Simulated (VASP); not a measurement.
# WS4 (I-42m) in VASP: single point with PBE+D3(BJ)

Aim: the single point of WS4 with PBE+D3(BJ).

Everything below comes from runs of VASP 6.6.1. Logs are shortened: lines on timing, memory, paths and dates and some standing lists are left out, and cuts for length are marked.

### Step 1. The cell of the first run

It takes space group I-42m (No. 121, tetragonal). Conventional cell: a = 5.977 Å, b = 5.977 Å, c = 9.031 Å, α = 90.00°, β = 90.00°, γ = 90.00°. W (site symmetry -42m) has 4 S at 2.21 Å within 2.9 Å. S (site symmetry m) has 1 W at 2.21 Å within 2.9 Å.

### Step 2. Single point, PBE+D3(BJ), collinear spin (atoms taken out)

INCAR reads:

```
SYSTEM = WS4
ALGO = Normal ; EDIFF = 1E-6
ENCUT = 520 ; GGA = PE
ISIF = 2 ; ISMEAR = 0
ISPIN = 2 ; IVDW = 12
LASPH = .True. ; LCHARG = .False.
LMAXMIX = 4 ; LORBIT = 11
LREAL = .False. ; LWAVE = .False.
MAGMOM = -0.13 0.34 0.34 0.34 0.34 ; NBANDS = 31
NELM = 150 ; PREC = Accurate
SIGMA = 0.1
```

KPOINTS reads:

```
k-points
0
Gamma
  4 4 4
  0 0 0
```

POSCAR reads:

```
WS4
1.0
   -2.9885530707      2.9885530707      4.5154498765
    2.9885530707     -2.9885530707      4.5154498765
    2.9885530707      2.9885530707     -4.5154498765
W S
1 4
Direct
    0.0000000000      0.0000000000      0.0000000000
    0.6472794238      0.0803098920      0.0000000000
    0.3527205762      0.3527205762      0.4330304682
    0.0803098920      0.6472794238      0.0000000000
    0.9196901080      0.9196901080      0.5669695318
```

Potentials or basis: VASP PAW PBE potentials, release 64 (W_sv, S).

On the command line:

```console
$ cat potpaw_PBE.64/W_sv/POTCAR potpaw_PBE.64/S/POTCAR > POTCAR
$ mpirun -np 1 vasp_std > vasp.out
```

OUTCAR:

```text
SYSTEM = WS4
   EDIFF = 1E-6
   ENCUT = 520
   GGA = PE
   ISIF = 2
   ISMEAR = 0
   ISPIN = 2
   IVDW = 12
   LASPH = .True.
   LORBIT = 11
   LREAL = .False.
   NELM = 150
   PREC = Accurate
 IVDW          = 12

 ion  position               nearest neighbor table
   1  0.000  0.000  0.000-   2 2.21   3 2.21   4 2.21   5 2.21
   2  0.647  0.080  0.000-   1 2.21
   3  0.353  0.353  0.433-   1 2.21
   4  0.080  0.647  0.000-   1 2.21
   5  0.920  0.920  0.567-   1 2.21

  LATTYP: Found a body centered tetragonal cell.
 ALAT       =     5.9771061414
 C/A-ratio  =     1.5109150715

  Lattice vectors:

 A1 = (  -2.9885530707,   2.9885530707,   4.5154498765)
 A2 = (   2.9885530707,  -2.9885530707,   4.5154498765)
 A3 = (   2.9885530707,   2.9885530707,  -4.5154498765)

Analysis of symmetry for initial positions (statically):
=====================================================================
 Subroutine PRICEL returns:
 Original cell was already a primitive cell.

 Routine SETGRP: Setting up the symmetry group for a
 body centered tetragonal supercell.

 Subroutine GETGRP returns: Found  8 space group operations
 (whereof  8 operations were pure point group operations)
 out of a pool of 16 trial point group operations.

The static configuration has the point symmetry D_2d.

Analysis of symmetry for dynamics (positions and initial velocities):
=====================================================================
 Subroutine PRICEL returns:
 Original cell was already a primitive cell.

 Routine SETGRP: Setting up the symmetry group for a
 body centered tetragonal supercell.

 Subroutine GETGRP returns: Found  8 space group operations
 (whereof  8 operations were pure point group operations)
 out of a pool of 16 trial point group operations.

The dynamic configuration has the point symmetry D_2d.

Analysis of structural, dynamic, and magnetic symmetry:
=====================================================================
 Subroutine PRICEL returns:
 Original cell was already a primitive cell.

 Routine SETGRP: Setting up the symmetry group for a
 body centered tetragonal supercell.

 Subroutine GETGRP returns: Found  8 space group operations
 (whereof  8 operations were pure point group operations)
 out of a pool of 16 trial point group operations.

The overall configuration has the point symmetry D_2d.

 Subroutine INISYM returns: Found  8 space group operations
 (whereof  8 operations are pure point group operations),
 and found     1 'primitive' translations

----------------------------------------------------------------------------------------

                                     Primitive cell

  volume of cell :     161.3180

  direct lattice vectors                    reciprocal lattice vectors
    -2.988553071  2.988553071  4.515449876     0.000000000  0.167305043  0.110730938
     2.988553071 -2.988553071  4.515449876     0.167305043  0.000000000  0.110730938
     2.988553071  2.988553071 -4.515449876     0.167305043  0.167305043  0.000000000

  length of vectors
     6.184835204  6.184835204  6.184835204     0.200629803  0.200629803  0.236605061

  position of ions in fractional coordinates (direct lattice)
     0.000000000  0.000000000  0.000000000
     0.647279424  0.080309892  0.000000000
     0.352720576  0.352720576  0.433030468
     0.080309892  0.647279424  0.000000000
     0.919690108  0.919690108  0.566969532

  ion indices of the primitive-cell ions
   primitive index   ion index
                 1           1
                 2           2
                 3           3
                 4           4
                 5           5

----------------------------------------------------------------------------------------

 KPOINTS: k-points

Automatic generation of k-mesh.
 Grid dimensions read from file:
 generate k-points for:    4    4    4

 Generating k-lattice:

  Cartesian coordinates                     Fractional coordinates (reciprocal lattice)
     0.000000000  0.041826261  0.027682734     0.250000000  0.000000000  0.000000000
     0.041826261  0.000000000  0.027682734     0.000000000  0.250000000  0.000000000
     0.041826261  0.041826261  0.000000000     0.000000000  0.000000000  0.250000000

  Length of vectors
     0.050157451  0.050157451  0.059151265

  Shift w.r.t. Gamma in fractional coordinates (k-lattice)
     0.000000000  0.000000000  0.000000000

 Subroutine IBZKPT returns following result:
 ===========================================

 Found     13 irreducible k-points:

 Following reciprocal coordinates:
            Coordinates               Weight
  0.000000  0.000000  0.000000      1.000000
  0.250000  0.000000 -0.000000      8.000000
  0.500000  0.000000 -0.000000      4.000000
  0.250000  0.250000 -0.000000      8.000000
  0.500000  0.250000 -0.000000     16.000000
 -0.250000  0.250000  0.000000      4.000000
  0.500000  0.500000 -0.000000      2.000000
  0.250000  0.250000  0.250000      2.000000
 -0.250000  0.250000  0.250000      4.000000
  0.500000  0.500000  0.250000      4.000000
 -0.250000  0.500000  0.250000      8.000000
 -0.250000 -0.250000  0.250000      2.000000
  0.500000  0.500000  0.500000      1.000000
   k-points           NKPTS =     13   k-points in BZ     NKDIM =     13   number of bands    NBANDS=     31
   number of dos      NEDOS =    301   number of ions     NIONS =      5
   total plane-waves  NPLWV = 110592
   dimension x,y,z NGX =    48 NGY =   48 NGZ =   48
   dimension x,y,z NGXF=    96 NGYF=   96 NGZF=   96
   ions per type =               1   4
   NGX,Y,Z   is equivalent  to a cutoff of  12.90, 12.90, 12.90 a.u.
   NGXF,Y,Z  is equivalent  to a cutoff of  25.80, 25.80, 25.80 a.u.
 SYSTEM =  WS4
   PREC   = accura    normal or accurate (medium, high low for compatibility)
   ISTART =      0    job   : 0-new  1-cont  2-samecut
   ICHARG =      2    charge: 1-file 2-atom 10-const
   ISPIN  =      2    spin polarized calculation?
   LNONCOLLINEAR =      F non collinear calculations
   LSORBIT =      F    spin-orbit coupling
   LASPH  =      T    aspherical Exc in radial PAW
   ENCUT  =  520.0 eV  38.22 Ry    6.18 a.u.  11.50 11.50 11.50*2*pi/ulx,y,z
   NELM   =    150;   NELMIN=  2; NELMDL= -5     # of ELM steps
   EDIFF  = 0.1E-05   stopping-criterion for ELM
   LREAL  =      F    real-space projection
[... 7 lines left out ...]
   TEBEG  =    0.0;   TEEND  =   0.0 temperature during run
   PSTRESS=    0.0 pullay stress
   NELECT =      38.0000    total number of electrons
   NUPDOWN=      -1.0000    fix difference up-down
   EMIN   =  10.00;   EMAX   =-10.00  energy-range for DOS
   EFERMI =   0.00;   METHOD = LEGACY
   ISMEAR =     0;   SIGMA  =   0.10  broadening in eV -4-tet -1-fermi 0-gaus
   EFERMI_NEDOS =   21; number of points for ismear=-14 and -15
   IALGO  =     38    algorithm
   IMIX   =      4    mixing-type and parameters
     AMIX     =   0.40;   BMIX     =  1.00
     AMIX_MAG =   1.60;   BMIX_MAG =  1.00
  volume/ion in A,a.u.               =      32.26       217.73
  Fermi-wavevector in a.u.,A,eV,Ry     =   1.011056  1.910618 13.908330  1.022233
  Thomas-Fermi vector in A             =   2.144082
   LORBIT       =     11    0 simple, 1 ext, 2 COOP (PROOUT), +10 PAW based schemes
   GGA     = PE    functional components
   LHFCALC =     F    Hartree Fock is set to
   AEXX    =    0.0000 exact exchange contribution
   IVDW    =    12    specifies the selected vdW correction
   LEPSILON=     F    determine dielectric tensor
   LRPA    =     F    only Hartree local field effects (RPA)
 spin polarized calculation
 Gauss-broadening in eV      SIGMA  =   0.10
  energy-cutoff  :      520.00
  volume of cell :      161.32
 maximum number of plane-waves:      4361
 NGX is ok and might be reduce to    48
   NGX = 23   NGY = 23   NGZ = 23

 number of electron      37.9999999 magnetization       1.9555606

 Free energy of the ion-electron system (eV)
  ---------------------------------------------------
  ext. energy  EPLUGINS =         0.00000000
  ---------------------------------------------------
  free energy    TOTEN  =       -28.75322172 eV

  energy without entropy =      -28.73331528  energy(sigma->0) =      -28.74326850

 E-fermi :   0.0991     XC(G=0):  -7.7319

 val. band max:        0.0982333961   @ k =   0.5000   0.5000   0.5000
 cond. band min:       0.1280651059   @ k =  -0.2500  -0.2500   0.2500
 fundamental gap:      0.0298317098
 Fermi energy:         0.0991007645

 spin component 1

 k-point     1 :       0.0000    0.0000    0.0000
  band No.  band energies     occupation
      1     -73.4209      1.00000
      2     -37.6727      1.00000
      3     -37.6727      1.00000
      4     -37.6719      1.00000
      5     -12.0704      1.00000
      6     -11.1183      1.00000
[... 431 lines left out ...]
     30       8.8936      0.00000
     31       9.0591      0.00000
 Fermi energy:         0.0991007645

 spin component 2

 k-point     1 :       0.0000    0.0000    0.0000
  band No.  band energies     occupation
      1     -73.5064      1.00000
      2     -37.7890      1.00000
      3     -37.7859      1.00000
      4     -37.7859      1.00000
      5     -11.6174      1.00000
      6     -10.6170      1.00000
[... 431 lines left out ...]
     30       9.1091      0.00000
     31       9.2687      0.00000

------------------------ aborting loop because EDIFF is reached ----------------------------------------

 Edisp (eV)   -1.14321

 E8    (eV) :    -0.4561

  FORCE on cell =-STRESS in cart. coord.  units (eV):
  Direction    XX          YY          ZZ          XY          YZ          ZX
  --------------------------------------------------------------------------------------
  -------------------------------------------------------------------------------------
  Total      -2.06583    -2.06583    -1.09837     0.00000     0.00000     0.00000
  in kB     -20.51737   -20.51737   -10.90880     0.00000     0.00000     0.00000
  external pressure =      -17.31 kB  Pullay stress =        0.00 kB

 VOLUME and BASIS-vectors are now :
 -----------------------------------------------------------------------------
  energy-cutoff  :      520.00
  volume of cell :      161.32
      direct lattice vectors                 reciprocal lattice vectors
    -2.988553071  2.988553071  4.515449876     0.000000000  0.167305043  0.110730938
     2.988553071 -2.988553071  4.515449876     0.167305043  0.000000000  0.110730938
     2.988553071  2.988553071 -4.515449876     0.167305043  0.167305043  0.000000000

 POSITION                                       TOTAL-FORCE (eV/Angst)
 -----------------------------------------------------------------------------------
      0.00000      0.00000      0.00000        -0.000000      0.000000      0.000000
     -1.69442      1.69442      3.28539        -0.138854      0.138854      0.124203
      1.29413      1.29413      1.23006        -0.138854     -0.138854     -0.124203
      1.69442     -1.69442      3.28539         0.138854     -0.138854      0.124203
      1.69442      1.69442      5.74551         0.138854      0.138854     -0.124203
 -----------------------------------------------------------------------------------
    total drift:                               -0.000000     -0.000000      0.000001

  FREE ENERGIE OF THE ION-ELECTRON SYSTEM (eV)
  ---------------------------------------------------
  free  energy   TOTEN  =       -29.8964364649 eV

  energy  without entropy=      -29.8765300251  energy(sigma->0) =      -29.88648325

 total charge

# of ion       s       p       d       tot
------------------------------------------
    1        2.437   6.341   3.371  12.149
    2        1.378   2.276   0.000   3.654
    3        1.378   2.276   0.000   3.654
    4        1.378   2.276   0.000   3.654
    5        1.378   2.276   0.000   3.654
--------------------------------------------------
tot          7.951  15.444   3.371  26.765

 magnetization (x)

# of ion       s       p       d       tot
------------------------------------------
    1       -0.007  -0.012  -0.175  -0.193
    2        0.010   0.329   0.000   0.339
    3        0.010   0.329   0.000   0.339
    4        0.010   0.329   0.000   0.339
    5        0.010   0.329   0.000   0.339
--------------------------------------------------
tot          0.032   1.306  -0.175   1.163
```

Wall time 2.1 min (1 thread of Intel Xeon Platinum 8488C (Sapphire Rapids), shared host); peak memory 0.44 GiB.

What came out:

- Free energy: -29.8964 eV
- Pressure: -1.7 GPa
- Largest force: 0.232 eV/Å
- Net moment: 1.96 μB per cell
- Site moments: W -0.19; S +0.34 μB
- Valence electrons inside the program's atomic spheres: W 12.15; S 3.65
- Dispersion energy per atom: -0.229 eV

Forces in eV/Å, atoms in the order of the input:
```
W    0.000  0.000  0.000
S   -0.139  0.139  0.124
S   -0.139 -0.139 -0.124
S    0.139 -0.139  0.124
S    0.139  0.139 -0.124
```

Levels at points of the mesh, in eV from the Fermi level:
Spin up:
```
           k point  band 16  band 17  band 18  band 19  band 20  band 21  band 22  band 23  band 24  band 25
(0.00, 0.00, 0.00)    -1.54    -1.54    -1.40    -0.80    -0.80     2.60     3.04     3.37     3.97     3.97
(0.50, 0.00, 0.00)    -1.25    -1.11    -0.92    -0.33    -0.14     2.53     2.83     3.61     3.82     4.10
(0.50, 0.50, 0.00)    -1.42    -1.01    -0.67    -0.31    -0.09     2.80     2.94     3.59     3.92     4.07
(0.50, 0.50, 0.50)    -0.86    -0.65    -0.30    -0.30     0.00     2.11     2.20     3.67     3.67     4.55
```
Spin down:
```
           k point  band 15  band 16  band 17  band 18  band 19  band 20  band 21  band 22
(0.00, 0.00, 0.00)    -1.13    -1.11    -1.11    -0.79    -0.18    -0.18     2.76     3.23
(0.50, 0.00, 0.00)    -1.44    -0.83    -0.55    -0.44     0.31     0.53     2.65     3.05
(0.50, 0.50, 0.00)    -1.85    -1.01    -0.57    -0.06     0.37     0.57     2.99     3.19
(0.50, 0.50, 0.50)    -0.36    -0.36    -0.21     0.35     0.35     0.69     2.19     2.29
```

Caveat: the cell differs from its parent crystal (atoms taken out); spin-orbit coupling is left out, which moves the levels of the heavy elements.
